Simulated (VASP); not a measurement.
Here is a VASP 6.6.1 calculation.

File INCAR:

```
  ALGO = Normal
  EDIFF = 1E-6
  ENCUT = 750
  GGA = PE
  GGA_COMPAT = F
  ISIF = 2
  ISMEAR = 0
  LASPH = T
  LCHARG = F
  LREAL = F
  LWAVE = F
  NBANDS = 12
  NELM = 120
  PREC = Accurate
  SIGMA = 0.05
```

KPOINTS

```
k-points
0
Gamma
  8 8 8
```

Contents of POSCAR:

```
LiBr
1.0
    0.0000000000      2.8034982503      2.7552808357
    2.7552808357      0.0000000000      2.7552808357
    2.7552808357      2.8034982503      0.0000000000
Li Br
1 1
Direct
    0.0000000000      0.0000000000      0.0000000000
    0.5000000000      0.5000000000      0.5000000000
```

Potentials or basis: VASP PAW PBE potentials, release 64 (Li_sv, Br).

Run with:

```bash
$ cat potpaw_PBE.64/Li_sv/POTCAR potpaw_PBE.64/Br/POTCAR > POTCAR
$ mpirun -np 1 vasp_std > vasp.out
```

(1) Predict the pressure.

(2) Predict the band gap on the k mesh.

Answers

(1) -0.5 GPa.

(2) 4.82 eV.

Caveat: the cell differs from its parent crystal (normal strain along x +0.0000, normal strain along y +0.0175).

The PBE single point behind this (2 atoms in its input) took 29 s on one MPI rank of Intel Xeon Platinum 8488C (Sapphire Rapids). The host was shared, so the time is rough.
